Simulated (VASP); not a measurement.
# Ge (Im-3m) in VASP: a series of runs

Ge is run at these levels: PBE; tasks: single point, relaxation of cell and atoms.

All numbers are computed with VASP 6.6.1; they aren't measurements. Logs are shortened: lines on timing, memory, paths and dates and some standing lists are left out, and cuts for length are marked.

## Step 1: The cell of the first run

The structure is cubic, space group Im-3m (No. 229). Conventional cell: a = 4.800 Å, b = 4.800 Å, c = 4.800 Å, α = 90.00°, β = 90.00°, γ = 90.00°. Within 3.2 Å of Ge (site symmetry 4/mmm) lie 4 Ge at 2.40 Å.

The cell was generated, and may not be a known phase.

## Step 2: Single point, PBE

INCAR

```
SYSTEM = Ge
PREC = Accurate
ENCUT = 500
EDIFF = 1E-6
ISMEAR = 0
SIGMA = 0.1
LREAL = .False.
LASPH = .True.
NELM = 120
ALGO = Normal
ISIF = 2
LWAVE = .False.
LCHARG = .False.
GGA = PE
NBANDS = 28
GGA_COMPAT = .False.
```

KPOINTS

```
Automatic mesh
0
Gamma
  6 6 6
  0 0 0
```

POSCAR

```
Ge
1.0
   -2.4000000000      2.4000000000      2.4000000000
    2.4000000000     -2.4000000000      2.4000000000
    2.4000000000      2.4000000000     -2.4000000000
Ge
3
Direct
    0.5000000000      0.0000000000      0.5000000000
    0.5000000000      0.5000000000      0.0000000000
    0.0000000000      0.5000000000      0.5000000000
```

Potentials or basis: VASP PAW PBE potentials, release 64 (Ge_d).

Command:

```
> cat potpaw_PBE.64/Ge_d/POTCAR > POTCAR
> mpirun -np 1 vasp_std > vasp.out
```

OUTCAR:

```text
SYSTEM = Ge
   PREC = Accurate
   ENCUT = 500
   EDIFF = 1E-6
   ISMEAR = 0
   LREAL = .False.
   LASPH = .True.
   NELM = 120
   ISIF = 2
   GGA = PE

 ion  position               nearest neighbor table
   1  0.500  0.000  0.500-   2 2.40   3 2.40   2 2.40   3 2.40
   2  0.500  0.500  0.000-   1 2.40   3 2.40   1 2.40   3 2.40
   3  0.000  0.500  0.500-   1 2.40   2 2.40   2 2.40   1 2.40

  LATTYP: Found a body centered cubic cell.
 ALAT       =     4.8000000000

  Lattice vectors:

 A1 = (  -2.4000000000,   2.4000000000,   2.4000000000)
 A2 = (   2.4000000000,  -2.4000000000,   2.4000000000)
 A3 = (   2.4000000000,   2.4000000000,  -2.4000000000)

Analysis of symmetry for initial positions (statically):
=====================================================================
 Subroutine PRICEL returns:
 Original cell was already a primitive cell.

 Routine SETGRP: Setting up the symmetry group for a
 body centered cubic supercell.

 Subroutine GETGRP returns: Found 48 space group operations
 (whereof 48 operations were pure point group operations)
 out of a pool of 48 trial point group operations.

The static configuration has the point symmetry O_h .

Analysis of symmetry for dynamics (positions and initial velocities):
=====================================================================
 Subroutine PRICEL returns:
 Original cell was already a primitive cell.

 Routine SETGRP: Setting up the symmetry group for a
 body centered cubic supercell.

 Subroutine GETGRP returns: Found 48 space group operations
 (whereof 48 operations were pure point group operations)
 out of a pool of 48 trial point group operations.

The dynamic configuration has the point symmetry O_h .

 Subroutine INISYM returns: Found 48 space group operations
 (whereof 48 operations are pure point group operations),
 and found     1 'primitive' translations

----------------------------------------------------------------------------------------

                                     Primitive cell

  volume of cell :      55.2960

  direct lattice vectors                    reciprocal lattice vectors
    -2.400000000  2.400000000  2.400000000     0.000000000  0.208333333  0.208333333
     2.400000000 -2.400000000  2.400000000     0.208333333  0.000000000  0.208333333
     2.400000000  2.400000000 -2.400000000     0.208333333  0.208333333  0.000000000

  length of vectors
     4.156921938  4.156921938  4.156921938     0.294627825  0.294627825  0.294627825

  position of ions in fractional coordinates (direct lattice)
     0.500000000  0.000000000  0.500000000
     0.500000000  0.500000000  0.000000000
     0.000000000  0.500000000  0.500000000

  ion indices of the primitive-cell ions
   primitive index   ion index
                 1           1
                 2           2
                 3           3

----------------------------------------------------------------------------------------

 KPOINTS: Automatic mesh

Automatic generation of k-mesh.
 Grid dimensions read from file:
 generate k-points for:    6    6    6

 Generating k-lattice:

  Cartesian coordinates                     Fractional coordinates (reciprocal lattice)
     0.000000000  0.034722222  0.034722222     0.166666667  0.000000000  0.000000000
     0.034722222  0.000000000  0.034722222     0.000000000  0.166666667  0.000000000
     0.034722222  0.034722222  0.000000000     0.000000000  0.000000000  0.166666667

  Length of vectors
     0.049104638  0.049104638  0.049104638

  Shift w.r.t. Gamma in fractional coordinates (k-lattice)
     0.000000000  0.000000000  0.000000000

 Subroutine IBZKPT returns following result:
 ===========================================

 Found     16 irreducible k-points:

 Following reciprocal coordinates:
            Coordinates               Weight
  0.000000  0.000000  0.000000      1.000000
  0.166667  0.000000  0.000000     12.000000
  0.333333  0.000000  0.000000     12.000000
  0.500000  0.000000  0.000000      6.000000
  0.166667  0.166667  0.000000     24.000000
  0.333333  0.166667 -0.000000     48.000000
[... 8 lines left out ...]
  0.500000  0.500000  0.333333     12.000000
  0.500000  0.500000  0.500000      1.000000
   k-points           NKPTS =     16   k-points in BZ     NKDIM =     16   number of bands    NBANDS=     28
   number of dos      NEDOS =    301   number of ions     NIONS =      3
   total plane-waves  NPLWV =  27000
   dimension x,y,z NGX =    30 NGY =   30 NGZ =   30
   dimension x,y,z NGXF=    60 NGYF=   60 NGZF=   60
   ions per type =               3
   NGX,Y,Z   is equivalent  to a cutoff of  12.00, 12.00, 12.00 a.u.
   NGXF,Y,Z  is equivalent  to a cutoff of  24.00, 24.00, 24.00 a.u.
 SYSTEM =  Ge
   PREC   = accura    normal or accurate (medium, high low for compatibility)
   ISTART =      0    job   : 0-new  1-cont  2-samecut
   ICHARG =      2    charge: 1-file 2-atom 10-const
   ISPIN  =      1    spin polarized calculation?
   LNONCOLLINEAR =      F non collinear calculations
   LSORBIT =      F    spin-orbit coupling
   LASPH  =      T    aspherical Exc in radial PAW
   ENCUT  =  500.0 eV  36.75 Ry    6.06 a.u.   7.58  7.58  7.58*2*pi/ulx,y,z
   NELM   =    120;   NELMIN=  2; NELMDL= -5     # of ELM steps
   EDIFF  = 0.1E-05   stopping-criterion for ELM
   LREAL  =      F    real-space projection
   EDIFFG = 0.1E-04   stopping-criterion for IOM
   NSW    =      0    number of steps for IOM
   IBRION =     -1    ionic relax: 0-MD 1-quasi-New 2-CG
   NFREE  =      0    steps in history (QN), initial steepest desc. (CG)
   ISIF   =      2    stress and relaxation
   ISYM   =      2    0-nonsym 1-usesym 2-fastsym
   POTIM  = 0.5000    time-step for ionic-motion
   TEBEG  =    0.0;   TEEND  =   0.0 temperature during run
   PSTRESS=    0.0 pullay stress
   NELECT =      42.0000    total number of electrons
   NUPDOWN=      -1.0000    fix difference up-down
   EMIN   =  10.00;   EMAX   =-10.00  energy-range for DOS
   EFERMI =   0.00;   METHOD = LEGACY
   ISMEAR =     0;   SIGMA  =   0.10  broadening in eV -4-tet -1-fermi 0-gaus
   EFERMI_NEDOS =   21; number of points for ismear=-14 and -15
   IALGO  =     38    algorithm
   IMIX   =      4    mixing-type and parameters
     AMIX     =   0.40;   BMIX     =  1.00
     AMIX_MAG =   1.60;   BMIX_MAG =  1.00
  volume/ion in A,a.u.               =      18.43       124.39
  Fermi-wavevector in a.u.,A,eV,Ry     =   1.493688  2.822662 30.356029  2.231105
  Thomas-Fermi vector in A             =   2.606057
   LORBIT       =      0    0 simple, 1 ext, 2 COOP (PROOUT), +10 PAW based schemes
   GGA     = PE    functional components
   LHFCALC =     F    Hartree Fock is set to
   AEXX    =    0.0000 exact exchange contribution
   IVDW    =     0    specifies the selected vdW correction
   LEPSILON=     F    determine dielectric tensor
   LRPA    =     F    only Hartree local field effects (RPA)
 non-spin polarized calculation
 Gauss-broadening in eV      SIGMA  =   0.10
  energy-cutoff  :      500.00
  volume of cell :       55.30
 maximum number of plane-waves:      1433
   NGX = 15   NGY = 15   NGZ = 15

 number of electron      41.9999998 magnetization

 Free energy of the ion-electron system (eV)
  ---------------------------------------------------
  ext. energy  EPLUGINS =         0.00000000
  ---------------------------------------------------
  free energy    TOTEN  =       -10.98019440 eV

  energy without entropy =      -10.97377249  energy(sigma->0) =      -10.97698344

 E-fermi :   6.8830     XC(G=0): -11.1903

 val. band max:        6.8223142860   @ k =   0.3333   0.0000   0.0000
 cond. band min:       6.9469481684   @ k =  -0.3333   0.5000   0.1667
 fundamental gap:      0.1246338825
 Fermi energy:         6.8829856755

 k-point     1 :       0.0000    0.0000    0.0000
  band No.  band energies     occupation
      1     -18.2086      2.00000
      2     -18.2086      2.00000
      3     -18.0385      2.00000
      4     -18.0307      2.00000
      5     -18.0307      2.00000
      6     -18.0307      2.00000
[... 20 lines left out ...]
     27      10.9771      0.00000
     28      12.2375      0.00000

 k-point     2 :       0.1667    0.0000    0.0000
  band No.  band energies     occupation
      1     -18.1953      2.00000
      2     -18.1672      2.00000
      3     -18.0234      2.00000
      4     -18.0178      2.00000
      5     -18.0152      2.00000
      6     -18.0064      2.00000
[... 20 lines left out ...]
     27      12.3727      0.00000
     28      14.0655      0.00000

 k-point     3 :       0.3333    0.0000    0.0000
  band No.  band energies     occupation
      1     -18.1715      2.00000
      2     -18.0535      2.00000
      3     -17.9866      2.00000
      4     -17.9767      2.00000
      5     -17.9732      2.00000
      6     -17.9427      2.00000
[... 20 lines left out ...]
     27      14.4781      0.00000
     28      14.5034      0.00000

 k-point     4 :       0.5000    0.0000    0.0000
  band No.  band energies     occupation
      1     -18.1615      2.00000
      2     -17.9658      2.00000
      3     -17.9484      2.00000
      4     -17.9113      2.00000
      5     -17.8993      2.00000
      6     -17.8892      2.00000
[... 330 lines left out ...]
     27      18.4917      0.00000
     28      18.9904      0.00000

 k-point    15 :       0.5000    0.5000    0.3333
  band No.  band energies     occupation
      1     -18.2212      2.00000
      2     -18.0775      2.00000
      3     -18.0609      2.00000
      4     -17.9908      2.00000
      5     -17.9872      2.00000
      6     -17.9757      2.00000
[... 20 lines left out ...]
     27      16.3350      0.00000
     28      17.7517      0.00000

 k-point    16 :       0.5000    0.5000    0.5000
  band No.  band energies     occupation
      1     -18.2487      2.00000
      2     -18.0883      2.00000
      3     -18.0883      2.00000
      4     -17.9976      2.00000
      5     -17.9976      2.00000
      6     -17.9976      2.00000
[... 20 lines left out ...]
     27      16.0307      0.00000
     28      16.0307      0.00000

------------------------ aborting loop because EDIFF is reached ----------------------------------------

  FORCE on cell =-STRESS in cart. coord.  units (eV):
  Direction    XX          YY          ZZ          XY          YZ          ZX
  --------------------------------------------------------------------------------------
  -------------------------------------------------------------------------------------
  Total        7.8046147      7.8046147      7.8046147      0.0000000     -0.0000000     -0.0000000
  in kB      226.1352868    226.1352868    226.1352868      0.0000000     -0.0000000     -0.0000000
  external PRESSURE =     226.1352868 kB  Pullay stress =       0.0000000 kB

 VOLUME and BASIS-vectors are now :
 -----------------------------------------------------------------------------
  energy-cutoff  :      500.00
  volume of cell :       55.30
      direct lattice vectors                 reciprocal lattice vectors
    -2.400000000  2.400000000  2.400000000     0.000000000  0.208333333  0.208333333
     2.400000000 -2.400000000  2.400000000     0.208333333  0.000000000  0.208333333
     2.400000000  2.400000000 -2.400000000     0.208333333  0.208333333  0.000000000

 POSITION                                       TOTAL-FORCE (eV/Angst)
 -----------------------------------------------------------------------------------
      0.00000      2.40000      0.00000        -0.000000     -0.000000     -0.000000
      0.00000      0.00000      2.40000        -0.000000      0.000000     -0.000000
      2.40000      0.00000      0.00000         0.000000     -0.000000      0.000000
 -----------------------------------------------------------------------------------
    total drift:                                0.000000     -0.000000      0.000000

  FREE ENERGIE OF THE ION-ELECTRON SYSTEM (eV)
  ---------------------------------------------------
  free  energy   TOTEN  =       -10.9801944017 eV

  energy  without entropy=      -10.9737724878  energy(sigma->0) =      -10.97698344
```

Wall time 16 s (1 thread of Intel Xeon Platinum 8375C at 2.90GHz (Ice Lake), shared host); peak memory 0.16 GiB.

Results:

| Quantity | Value |
| --- | --- |
| Free energy | -10.9802 eV |
| Pressure | 22.6 GPa |
| Band gap on the k mesh | zero (bands 21 and 22 overlap by 1.93 eV) |

Caveat: the cell stands under pressure.

(Continued in part 2 of 2.)

The gap in the log of VASP goes by the Fermi energy; the results here count the filled bands.